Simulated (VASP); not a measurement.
# TiSi16 (a cell with a defect) in VASP: notebook, part 2 of 2

VASP 6.6.1.

### 3 Single point, PBE+D3(BJ)

The input, INCAR:

```
SYSTEM = TiSi16
  PREC = Accurate
  ENCUT = 520
  EDIFF = 1E-6
  ISMEAR = -1
  SIGMA = 0.05
  LREAL = Auto
  LASPH = .TRUE.
  NELM = 60
  ALGO = Normal
  ISIF = 2
  LWAVE = .FALSE.
  LCHARG = .FALSE.
  GGA = PE
  IVDW = 12
  NBANDS = 52
```

The input, KPOINTS:

```
Automatic mesh
0
G
  2 2 2
  0 0 0
```

The input, POSCAR:

```
TiSi16
1.0
    0.0000000000      5.4300000000      5.4300000000
    5.4300000000      0.0000000000      5.4300000000
    5.4300000000      5.4300000000      0.0000000000
Si Ti
16 1
Direct
   -0.0047237569      0.0082965009     -0.0034714549
    0.1424953959      0.1120349908      0.1073020258
    0.0003406998     -0.0203775322      0.4709300184
    0.0977992634      0.1348895028      0.6161418048
    0.0082136280      0.4875138122     -0.0328176796
    0.1145764273      0.6229742173      0.1151473297
    0.0065930018      0.4990976059      0.4837200737
    0.1796132597      0.6048066298      0.5807182320
    0.4933609576      0.0320349908      0.0219060773
    0.6024769797      0.1348710866      0.1728268877
    0.4672375691     -0.0025598527      0.5471454880
    0.6106998158      0.1280662983      0.6361878453
    0.4738121547      0.4931675875      0.0454880295
    0.6083977901      0.6497605893      0.1245856354
    0.5668784530      0.4873388582      0.4769889503
    0.6234898711      0.6308931860      0.6516114180
    0.8794290976      0.8708839779      0.8673112339
```

Potentials or basis: VASP PAW PBE potentials, release 64 (Si, Ti_sv).

Run with:

```bash
> cat potpaw_PBE.64/Si/POTCAR potpaw_PBE.64/Ti_sv/POTCAR > POTCAR
> mpirun -np 1 vasp_std > vasp.out
```

OUTCAR:

```text
SYSTEM = TiSi16
   PREC = Accurate
   ENCUT = 520
   EDIFF = 1E-6
   ISMEAR = -1
   LREAL = Auto
   LASPH = .TRUE.
   NELM = 60
   ISIF = 2
   GGA = PE
   IVDW = 12
 IVDW          = 12

 ion  position               nearest neighbor table
   1  0.995  0.008  0.997-   2 2.28   4 2.39  17 2.40   6 2.42  10 2.49
   2  0.142  0.112  0.107-   9 2.25   1 2.28   3 2.29   5 2.36
   3  0.000  0.980  0.471-   2 2.29   8 2.38  12 2.47  17 2.50   4 2.51
   4  0.098  0.135  0.616-   7 2.29  11 2.35   1 2.39   3 2.51  17 2.63
   5  0.008  0.488  0.967-   2 2.36  17 2.41   8 2.44   6 2.45  14 2.53
   6  0.115  0.623  0.115-  13 2.28   7 2.31   1 2.42   5 2.45  17 2.62
   7  0.007  0.499  0.484-   4 2.29   6 2.31   8 2.38  16 2.42
   8  0.180  0.605  0.581-   7 2.38   3 2.38   5 2.44  15 2.44  17 3.01
   9  0.493  0.032  0.022-   2 2.25  10 2.28  14 2.41  12 2.44  17 2.45
  10  0.602  0.135  0.173-  13 2.25   9 2.28  11 2.35   1 2.49
  11  0.467  0.997  0.547-  12 2.29  16 2.31   4 2.35  10 2.35
  12  0.611  0.128  0.636-  11 2.29  15 2.31   9 2.44   3 2.47  17 2.72
  13  0.474  0.493  0.045-  10 2.25   6 2.28  14 2.34  16 2.48
  14  0.608  0.650  0.125-  15 2.27  13 2.34   9 2.41   5 2.53  17 2.68
  15  0.567  0.487  0.477-  14 2.27  12 2.31  16 2.40   8 2.44
  16  0.623  0.631  0.652-  11 2.31  15 2.40   7 2.42  13 2.48
  17  0.879  0.871  0.867-   1 2.40   5 2.41   9 2.45   3 2.50   6 2.62   4 2.63  14 2.68  12 2.72
                             8 3.01

  LATTYP: Found a face centered cubic cell.
 ALAT       =    10.8600000000

  Lattice vectors:

 A1 = (   0.0000000000,   5.4300000000,   5.4300000000)
 A2 = (   5.4300000000,   0.0000000000,   5.4300000000)
 A3 = (   5.4300000000,   5.4300000000,   0.0000000000)

Analysis of symmetry for initial positions (statically):
=====================================================================
 Subroutine PRICEL returns:
 Original cell was already a primitive cell.

 Routine SETGRP: Setting up the symmetry group for a
 face centered cubic supercell.

 Subroutine GETGRP returns: Found  1 space group operations
 (whereof  1 operations were pure point group operations)
 out of a pool of 48 trial point group operations.

[... 154 lines left out ...]
   AEXX    =    0.0000 exact exchange contribution
   IVDW    =    12    specifies the selected vdW correction
   LEPSILON=     F    determine dielectric tensor
   LRPA    =     F    only Hartree local field effects (RPA)
 non-spin polarized calculation
  energy-cutoff  :      520.00
  volume of cell :      320.21
 maximum number of plane-waves:      8646
 NGX is ok and might be reduce to    60

 number of electron      76.0000000 magnetization

 Free energy of the ion-electron system (eV)
  ---------------------------------------------------
  ext. energy  EPLUGINS =         0.00000000
  ---------------------------------------------------
  free energy    TOTEN  =       -91.12954368 eV

  energy without entropy =      -91.05117891  energy(sigma->0) =      -91.09036130

 E-fermi :   6.8489     XC(G=0):  -9.7814

 val. band max:        6.8429948748   @ k =   0.5000   0.0000   0.0000
 cond. band min:       6.8587432951   @ k =   0.0000   0.0000   0.0000
 fundamental gap:      0.0157484203
 Fermi energy:         6.8488999528

 k-point     1 :       0.0000    0.0000    0.0000
  band No.  band energies     occupation
      1     -49.8856      2.00000
      2     -26.2741      2.00000
      3     -26.2462      2.00000
      4     -26.2378      2.00000
      5      -5.7044      2.00000
      6      -3.4207      2.00000
[... 413 lines left out ...]
     49       9.7183      0.00000
     50      10.4076      0.00000
 [bands above 50 left out]

------------------------ aborting loop because EDIFF is reached ----------------------------------------

 Edisp (eV)   -5.83689

 E8    (eV) :    -2.4403

  FORCE on cell =-STRESS in cart. coord.  units (eV):
  Direction    XX          YY          ZZ          XY          YZ          ZX
  --------------------------------------------------------------------------------------
  -------------------------------------------------------------------------------------
  Total      -2.51684     2.40010     2.40472    -0.03451    -1.57498     2.79154
  in kB     -12.59321    12.00910    12.03221    -0.17268    -7.88053    13.96771
  external pressure =        3.82 kB  Pullay stress =        0.00 kB

 VOLUME and BASIS-vectors are now :
 -----------------------------------------------------------------------------
  energy-cutoff  :      520.00
  volume of cell :      320.21
      direct lattice vectors                 reciprocal lattice vectors
     0.000000000  5.430000000  5.430000000    -0.092081031  0.092081031  0.092081031
     5.430000000  0.000000000  5.430000000     0.092081031 -0.092081031  0.092081031
     5.430000000  5.430000000  0.000000000     0.092081031  0.092081031 -0.092081031

 POSITION                                       TOTAL-FORCE (eV/Angst)
 -----------------------------------------------------------------------------------
      5.45620     10.81550      5.44940         0.444399      0.098215     -0.327990
      1.19100      1.35640      1.38210         0.830385     -0.645292      0.134308
      7.87650      2.55900      5.32120         0.506466      0.297190     -0.067396
      4.07810      3.87670      1.26350        -0.554530      0.130698      0.021477
      7.89900      5.29640      2.69180        -0.197019      0.281304     -0.219007
      4.00800      1.24740      4.00490         0.181687     -0.053814     -0.394609
[... 9 lines left out ...]
      6.96400      6.92380      6.81130        -0.547646      0.731162     -0.514544
      9.43840      9.48480      9.50420        -0.337851     -0.685292     -0.099121
 -----------------------------------------------------------------------------------
    total drift:                                0.008298     -0.002846      0.015452

  FREE ENERGIE OF THE ION-ELECTRON SYSTEM (eV)
  ---------------------------------------------------
  free  energy   TOTEN  =       -96.9664331228 eV

  energy  without entropy=      -96.8880683484  energy(sigma->0) =      -96.92725074
```

OSZICAR:

```text
N       E                     dE             d eps       ncg     rms          rms(c)
DAV:   1     0.341718244664E+03    0.34172E+03   -0.30818E+04   856   0.126E+03
DAV:   2    -0.567833549447E+02   -0.39850E+03   -0.37859E+03   956   0.246E+02
DAV:   3    -0.915463791908E+02   -0.34763E+02   -0.33648E+02  1208   0.668E+01
DAV:   4    -0.940007420120E+02   -0.24544E+01   -0.24297E+01  1320   0.154E+01
DAV:   5    -0.940580699782E+02   -0.57328E-01   -0.57264E-01  1088   0.217E+00    0.184E+01
DAV:   6    -0.934400746015E+02    0.61800E+00   -0.16854E+01  1136   0.209E+01    0.152E+01
DAV:   7    -0.918801046054E+02    0.15600E+01   -0.22978E+01  1136   0.256E+01    0.939E+00
DAV:   8    -0.912036402463E+02    0.67646E+00   -0.15951E+00  1028   0.576E+00    0.273E+00
DAV:   9    -0.911265927793E+02    0.77047E-01   -0.42697E-01  1232   0.275E+00    0.655E-01
DAV:  10    -0.911280681635E+02   -0.14754E-02   -0.22716E-02  1084   0.573E-01    0.462E-01
DAV:  11    -0.911295531712E+02   -0.14850E-02   -0.41669E-03   952   0.283E-01    0.219E-01
DAV:  12    -0.911294908537E+02    0.62317E-04   -0.15212E-03  1080   0.202E-01    0.567E-02
DAV:  13    -0.911295410141E+02   -0.50160E-04   -0.12900E-04   984   0.531E-02    0.215E-02
DAV:  14    -0.911295430078E+02   -0.19937E-05   -0.17352E-05  1096   0.159E-02    0.811E-03
DAV:  15    -0.911295436840E+02   -0.67614E-06   -0.35284E-06   904   0.918E-03
   1 F= -.96966433E+02 E0= -.96927251E+02  d E =-.783648E-01
```

stdout:

```text
POSCAR found type information on POSCAR SiTi
 POSCAR found :  2 types and      17 ions
 scaLAPACK will be used
 LDA part: xc-table for (Slater+PW92), standard interpolation
 POSCAR, INCAR and KPOINTS ok, starting setup
 FFT: planning ... GRIDC
 FFT: planning ... GRID_SOFT
 FFT: planning ... GRID
 WAVECAR not read
 entering main loop
```

Run time: 3 min. Hardware: 1 thread of AMD EPYC 9R45 (Zen 5), shared host; peak memory 0.45 GiB.

Results:

```
Free energy                : -96.9664 eV
Pressure                   : 0.4 GPa
Largest force              : 1.984 eV/Å
Band gap on the k mesh     : zero (bands 38 and 39 overlap by 0.35 eV)
Dispersion energy per atom : -0.343 eV
```

Forces in eV/Å, atoms in the order of the input:
```
Si   0.444  0.098 -0.328
Si   0.830 -0.645  0.134
Si   0.506  0.297 -0.067
Si  -0.555  0.131  0.021
Si  -0.197  0.281 -0.219
Si   0.182 -0.054 -0.395
Si   1.136 -0.194 -0.027
Si   0.263  0.208 -0.157
Si  -0.695 -0.417 -0.338
Si  -0.656  1.179  0.136
Si  -0.469 -0.585  0.030
Si  -0.102  0.581  0.467
Si  -0.553 -0.910  1.674
Si  -0.633  0.079  0.309
Si   1.384 -0.095 -0.627
Si  -0.548  0.731 -0.515
Ti  -0.338 -0.685 -0.099
```

Levels at points of the mesh, in eV from the Fermi level:
| k point | band 36 | band 37 | band 38 | band 39 | band 40 | band 41 |
| --- | --- | --- | --- | --- | --- | --- |
| (0.00, 0.00, 0.00) | -0.70 | -0.47 | -0.31 | -0.27 | -0.19 | 0.01 |
| (0.50, 0.00, 0.00) | -1.17 | -0.18 | -0.01 | 0.02 | 0.46 | 0.54 |
| (0.00, 0.50, 0.00) | -1.06 | -0.21 | -0.13 | 0.24 | 0.42 | 0.59 |
| (0.00, 0.00, 0.50) | -1.09 | -0.14 | -0.01 | 0.23 | 0.42 | 0.55 |
| (0.50, 0.50, 0.50) | -1.02 | -0.24 | -0.19 | 0.03 | 0.53 | 0.58 |
| (0.50, 0.50, 0.00) | -1.56 | -0.47 | 0.08 | 0.69 | 0.77 | 0.90 |
| (0.00, 0.50, 0.50) | -1.55 | -0.59 | -0.01 | 0.57 | 0.58 | 1.00 |
| (0.50, 0.00, 0.50) | -1.54 | -0.43 | 0.07 | 0.66 | 0.79 | 0.86 |

Caveat: the k points lie up to 0.50 Å⁻¹ apart.

The gap in the log of VASP goes by the Fermi energy; the results here count the filled bands.